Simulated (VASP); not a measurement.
The system is ZrS2.

```xyz
3
Lattice="3.6391 0.0000 0.0000 -1.8195 3.1516 0.0000 0.0000 0.0000 5.7155" Properties=species:S:1:pos:R:3 pbc="T T T"
Zr    0.0000    0.0000    0.0000
S     0.0000    2.1010    1.4572
S     1.8195    1.0505    4.2583
```

```yaml
Program: VASP 6.6.1
Task: relaxation of cell and atoms
Functional: r2SCAN
Dispersion: rVV10
Potentials_or_basis: VASP PAW PBE potentials, release 64 (Zr_sv, S)
Cutoff: 550 eV
k_mesh: 12 × 12 × 4
Occupations: fermi-dirac, width 0.02 eV
Spin: no spin polarisation
```

At the start: pressure 1.6 GPa; volume 21.85 Å³/atom.

Question: Where does the relaxation end?

Answer: Over 11 steps the energy falls by 4.9 meV/atom and the volume is 22.82 Å³/atom (+4.5 %); space group P-3m1 (No. 164, to 0.1 Å) before and after.

The path:
```
step  energy change (eV)  largest force (eV/Å)  pressure (GPa)  volume (Å³)
   1              0.0000                0.0499            1.62        65.55
   2             -0.0012                0.3647           -1.55        67.67
   3             -0.0058                0.2195           -0.11        66.66
   4             -0.0093                0.1343           -0.02        66.95
   5             -0.0109                0.0273            0.09        67.33
   6             -0.0127                0.0191            0.08        67.60
   7             -0.0148                0.0025            0.09        68.43
   8             -0.0148                0.0016            0.09        68.39
   9             -0.0147                0.0331           -0.25        68.64
  10             -0.0148                0.0081           -0.01        68.46
  11             -0.0148                0.0001            0.00        68.47
```

Final structure:
```yaml
crystal:
  lattice:
    - [3.67440, 0.00000, 0.00000]
    - [-1.83720, 3.18212, 0.00000]
    - [0.00000, 0.00000, 5.85606]
  atoms:
    - { symbol: Zr, position: [0.00000, 0.00000, 0.00000] }
    - { symbol: S, position: [0.33333, 0.66667, 0.24648] }
    - { symbol: S, position: [0.66667, 0.33333, 0.75352] }
```

Caveat: the PAW data sets were made with another functional, which shifts forces and pressure a little.

Timing: the VASP run behind this (3 atoms in its input) took 53 min of wall time on one MPI rank of Intel Xeon Platinum 8488C (Sapphire Rapids). Launch command: `mpirun -np 1 vasp_std > vasp.out`. The host was shared with other jobs, which can slow a run.
